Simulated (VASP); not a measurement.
# Na2Te2H (Fmmm) in VASP: single point with PBE

Aim: the single point of Na2Te2H with PBE.

Everything below comes from runs of VASP 6.6.1. Logs are shortened: lines on timing, memory, paths and dates and some standing lists are left out, and cuts for length are marked.

## 1. The cell of the first run

Symmetry: Fmmm, No. 69, orthorhombic system. The conventional cell has a = 7.281 Å, b = 9.012 Å, c = 11.585 Å, α = 90.00°, β = 90.00°, γ = 90.00°. Within 3.8 Å of Na (site symmetry 2/m) lie 2 Te at 2.91 Å and 2 Na at 3.64 Å and 2 H at 3.67 Å. Within 2.7 Å of Te (site symmetry m2m) lie 1 H at 2.01 Å. Within 2.7 Å of H (site symmetry mmm) lie 2 Te at 2.01 Å.

The cell was generated, and may not be a known phase.

## 2. Single point, PBE

Contents of INCAR:

```
  ALGO = Normal
  EDIFF = 1E-6
  ENCUT = 500
  GGA = PE
  GGA_COMPAT = False
  ISIF = 2
  ISMEAR = 0
  LASPH = True
  LCHARG = False
  LREAL = False
  LWAVE = False
  NBANDS = 22
  NELM = 120
  PREC = Accurate
  SIGMA = 0.2
```

Contents of KPOINTS:

```
k-points
0
Gamma
  4 4 4
```

Contents of POSCAR:

```
Na2Te2H
1.0
    0.0000000000      4.5059584997      5.7926816108
    3.6405395002      0.0000000000      5.7926816108
    3.6405395002      4.5059584997      0.0000000000
Na Te H
2 2 1
Direct
    0.5000000000      0.0000000000      0.0000000000
    0.0000000000      0.5000000000      0.5000000000
    0.7234081363      0.2765918637      0.7234081363
    0.2765918637      0.7234081363      0.2765918637
    0.5000000000      0.5000000000      0.5000000000
```

Potentials or basis: VASP PAW PBE potentials, release 64 (Na_pv, Te, H).

Launch:

```
$ cat potpaw_PBE.64/Na_pv/POTCAR potpaw_PBE.64/Te/POTCAR potpaw_PBE.64/H/POTCAR > POTCAR
$ mpirun -np 1 vasp_std > vasp.out
```

OUTCAR:

```text
EDIFF = 1E-6
   ENCUT = 500
   GGA = PE
   ISIF = 2
   ISMEAR = 0
   LASPH = True
   LREAL = False
   NELM = 120
   PREC = Accurate

 ion  position               nearest neighbor table
   1  0.500  0.000  0.000-   3 2.91   4 2.91
   2  0.000  0.500  0.500-   3 2.91   4 2.91
   3  0.723  0.277  0.723-   5 2.01   2 2.91   1 2.91   4 3.67   4 3.67
   4  0.277  0.723  0.277-   5 2.01   2 2.91   1 2.91   3 3.67   3 3.67
   5  0.500  0.500  0.500-   3 2.01   4 2.01

  LATTYP: Found a face centered orthorhombic cell.
 ALAT       =     7.2810790004
 B/A-ratio  =     1.2377172393
 C/A-ratio  =     1.5911602142

  Lattice vectors:

 A1 = (   0.0000000000,   4.5059584997,   5.7926816108)
 A2 = (   3.6405395002,   0.0000000000,   5.7926816108)
 A3 = (   3.6405395002,   4.5059584997,   0.0000000000)

Analysis of symmetry for initial positions (statically):
=====================================================================
 Subroutine PRICEL returns:
 Original cell was already a primitive cell.

 Routine SETGRP: Setting up the symmetry group for a
 face centered orthorhombic supercell.

 Subroutine GETGRP returns: Found  8 space group operations
 (whereof  8 operations were pure point group operations)
 out of a pool of  8 trial point group operations.

The static configuration has the point symmetry D_2h.

Analysis of symmetry for dynamics (positions and initial velocities):
=====================================================================
 Subroutine PRICEL returns:
 Original cell was already a primitive cell.

 Routine SETGRP: Setting up the symmetry group for a
 face centered orthorhombic supercell.

 Subroutine GETGRP returns: Found  8 space group operations
 (whereof  8 operations were pure point group operations)
 out of a pool of  8 trial point group operations.

The dynamic configuration has the point symmetry D_2h.

 Subroutine INISYM returns: Found  8 space group operations
 (whereof  8 operations are pure point group operations),
 and found     1 'primitive' translations

----------------------------------------------------------------------------------------

                                     Primitive cell

  volume of cell :     190.0477

  direct lattice vectors                    reciprocal lattice vectors
     0.000000000  4.505958500  5.792681611    -0.137342281  0.110964182  0.086315809
[... 85 lines left out ...]
   EDIFF  = 0.1E-05   stopping-criterion for ELM
   LREAL  =      F    real-space projection
   EDIFFG = 0.1E-04   stopping-criterion for IOM
   NSW    =      0    number of steps for IOM
   IBRION =     -1    ionic relax: 0-MD 1-quasi-New 2-CG
   NFREE  =      0    steps in history (QN), initial steepest desc. (CG)
   ISIF   =      2    stress and relaxation
   ISYM   =      2    0-nonsym 1-usesym 2-fastsym
   POTIM  = 0.5000    time-step for ionic-motion
   TEBEG  =    0.0;   TEEND  =   0.0 temperature during run
   PSTRESS=    0.0 pullay stress
   NELECT =      27.0000    total number of electrons
   NUPDOWN=      -1.0000    fix difference up-down
   EMIN   =  10.00;   EMAX   =-10.00  energy-range for DOS
   EFERMI =   0.00;   METHOD = LEGACY
   ISMEAR =     0;   SIGMA  =   0.20  broadening in eV -4-tet -1-fermi 0-gaus
   EFERMI_NEDOS =   21; number of points for ismear=-14 and -15
   IALGO  =     38    algorithm
   IMIX   =      4    mixing-type and parameters
     AMIX     =   0.40;   BMIX     =  1.00
     AMIX_MAG =   1.60;   BMIX_MAG =  1.00
  volume/ion in A,a.u.               =      38.01       256.50
  Fermi-wavevector in a.u.,A,eV,Ry     =   0.854231  1.614262  9.928311  0.729710
  Thomas-Fermi vector in A             =   1.970795
   LORBIT       =      0    0 simple, 1 ext, 2 COOP (PROOUT), +10 PAW based schemes
   GGA     = PE    functional components
   LHFCALC =     F    Hartree Fock is set to
   AEXX    =    0.0000 exact exchange contribution
   IVDW    =     0    specifies the selected vdW correction
   LEPSILON=     F    determine dielectric tensor
   LRPA    =     F    only Hartree local field effects (RPA)
 non-spin polarized calculation
 Gauss-broadening in eV      SIGMA  =   0.20
  energy-cutoff  :      500.00
  volume of cell :      190.05
 maximum number of plane-waves:      4869
 NGX is ok and might be reduce to    54

 number of electron      27.0000001 magnetization

 Free energy of the ion-electron system (eV)
  ---------------------------------------------------
  ext. energy  EPLUGINS =         0.00000000
  ---------------------------------------------------
  free energy    TOTEN  =       -12.97903084 eV

  energy without entropy =      -12.94816004  energy(sigma->0) =      -12.96359544

 E-fermi :   1.4514     XC(G=0):  -6.4384

 val. band max:        1.3626713727   @ k =   0.0000   0.0000   0.0000
 cond. band min:       1.6053692435   @ k =   0.5000   0.0000   0.2500
 fundamental gap:      0.2426978708
 Fermi energy:         1.4514288574

 k-point     1 :       0.0000    0.0000    0.0000
  band No.  band energies     occupation
      1     -23.8878      2.00000
      2     -23.8664      2.00000
      3     -23.8661      2.00000
      4     -23.8653      2.00000
      5     -23.7650      2.00000
      6     -23.7627      2.00000
[... 439 lines left out ...]
     21       7.3602      0.00000
     22       8.3285      0.00000

------------------------ aborting loop because EDIFF is reached ----------------------------------------

  FORCE on cell =-STRESS in cart. coord.  units (eV):
  Direction    XX          YY          ZZ          XY          YZ          ZX
  --------------------------------------------------------------------------------------
  -------------------------------------------------------------------------------------
  Total       -0.0238194      0.0904091     -0.0404918      0.0000000      0.0000000      0.0000000
  in kB       -0.2008069      0.7621846     -0.3413616      0.0000000      0.0000000      0.0000000
  external PRESSURE =       0.0733387 kB  Pullay stress =       0.0000000 kB

 VOLUME and BASIS-vectors are now :
 -----------------------------------------------------------------------------
  energy-cutoff  :      500.00
  volume of cell :      190.05
      direct lattice vectors                 reciprocal lattice vectors
     0.000000000  4.505958500  5.792681611    -0.137342281  0.110964182  0.086315809
     3.640539500  0.000000000  5.792681611     0.137342281 -0.110964182  0.086315809
     3.640539500  4.505958500  0.000000000     0.137342281  0.110964182 -0.086315809

 POSITION                                       TOTAL-FORCE (eV/Angst)
 -----------------------------------------------------------------------------------
      0.00000      2.25298      2.89634         0.000000     -0.000000      0.000000
      3.64054      2.25298      2.89634         0.000000     -0.000000      0.000000
      3.64054      6.51929      5.79268        -0.000000      0.007682      0.000000
      3.64054      2.49262      5.79268        -0.000000     -0.007682      0.000000
      3.64054      4.50596      5.79268        -0.000000      0.000000      0.000000
 -----------------------------------------------------------------------------------
    total drift:                                0.000000      0.000000      0.000000

  FREE ENERGIE OF THE ION-ELECTRON SYSTEM (eV)
  ---------------------------------------------------
  free  energy   TOTEN  =       -12.9790308364 eV

  energy  without entropy=      -12.9481600395  energy(sigma->0) =      -12.96359544
```

OSZICAR:

```text
N       E                     dE             d eps       ncg     rms          rms(c)
DAV:   1     0.180160845516E+03    0.18016E+03   -0.11389E+04   808   0.989E+02
DAV:   2     0.126262783840E+01   -0.17890E+03   -0.17216E+03   894   0.252E+02
DAV:   3    -0.133414668383E+02   -0.14604E+02   -0.14421E+02  1028   0.809E+01
DAV:   4    -0.137208420024E+02   -0.37938E+00   -0.37865E+00   988   0.130E+01
DAV:   5    -0.137326801009E+02   -0.11838E-01   -0.11838E-01  1106   0.220E+00    0.511E+00
DAV:   6    -0.131670540261E+02    0.56563E+00   -0.54515E-01   940   0.251E+00    0.298E+00
DAV:   7    -0.129638904397E+02    0.20316E+00   -0.82227E-01   992   0.288E+00    0.896E-01
DAV:   8    -0.129727102037E+02   -0.88198E-02   -0.59232E-02   866   0.118E+00    0.374E-01
DAV:   9    -0.129763735956E+02   -0.36634E-02   -0.60065E-03   960   0.403E-01    0.196E-01
DAV:  10    -0.129772624569E+02   -0.88886E-03   -0.60069E-04   912   0.117E-01    0.109E-01
DAV:  11    -0.129788749972E+02   -0.16125E-02   -0.23472E-03   840   0.165E-01    0.276E-02
DAV:  12    -0.129789461525E+02   -0.71155E-04   -0.74906E-05   978   0.360E-02    0.188E-02
DAV:  13    -0.129790271784E+02   -0.81026E-04   -0.16209E-04   852   0.402E-02    0.862E-03
DAV:  14    -0.129790297886E+02   -0.26102E-05   -0.59187E-06   860   0.103E-02    0.453E-03
DAV:  15    -0.129790308856E+02   -0.10970E-05   -0.14243E-06   732   0.501E-03    0.195E-03
DAV:  16    -0.129790308364E+02    0.49157E-07   -0.66278E-08   718   0.150E-03
   1 F= -.12979031E+02 E0= -.12963595E+02  d E =-.308708E-01
```

stdout:

```text
POSCAR found type information on POSCAR NaTeH
 POSCAR found :  3 types and       5 ions
 scaLAPACK will be used
 LDA part: xc-table for (Slater+PW92), standard interpolation
 POSCAR, INCAR and KPOINTS ok, starting setup
 FFT: planning ... GRIDC
 FFT: planning ... GRID_SOFT
 FFT: planning ... GRID
 WAVECAR not read
 entering main loop
```

Wall time 1.7 min (1 thread of Intel Xeon 8481C, shared host); peak memory 0.35 GiB.

What came out:

```yaml
Free_energy: -12.9790 eV
Pressure: 0.0 GPa
Largest_force: 0.008 eV/Å
Band_gap_on_the_k_mesh: zero (an odd number of electrons rules out a gap without spin polarisation)
```

Forces in eV/Å, atoms in the order of the input:
```
Na   0.000  0.000  0.000
Na   0.000  0.000  0.000
Te   0.000  0.008  0.000
Te   0.000 -0.008  0.000
H    0.000  0.000  0.000
```

Stress tensor (GPa, compression positive):
```
-0.02  0.00  0.00
 0.00  0.08  0.00
 0.00  0.00 -0.03
```

Caveat: spin-orbit coupling is left out, which moves the levels of the heavy elements; an odd number of electrons without spin polarisation forces a metal; a magnetic or distorted state may lie lower.

The gap in the log of VASP goes by the Fermi energy; the results here count the filled bands.